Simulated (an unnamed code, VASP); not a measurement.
**Two plane-wave programs on Sr**

```
Sr
1.0
     4.10288    0.00000    0.00000
    -2.05144    3.55320    0.00000
     0.00000    0.00000   13.42074
Sr
4
Direct
  0.00000 0.00000 0.00000
  0.00000 0.00000 0.50000
  0.33333 0.66667 0.25000
  0.66667 0.33333 0.75000
```

Alike in both runs: task single point; functional LDA; k mesh 10 × 10 × 3; occupations fermi-dirac, width 0.1 eV; no spin polarisation.

|  | VASP | unnamed code |
| --- | --- | --- |
| version | VASP 6.6.1 | unnamed code |
| potentials or method | VASP PAW LDA potentials, release 64 (Sr_sv), cutoff 520 eV | plane waves (420 eV) with PAW, scalar-relativistic |
| valence electrons in the cell | 40 | 40 |

|  | VASP | unnamed code | unnamed code less VASP |
| --- | --- | --- | --- |
| pressure (GPa) | 0.0 | 0.0 | 0.00 |

LDA's correlation is that of Perdew and Zunger in VASP and of Perdew and Wang (1992) in the unnamed code.
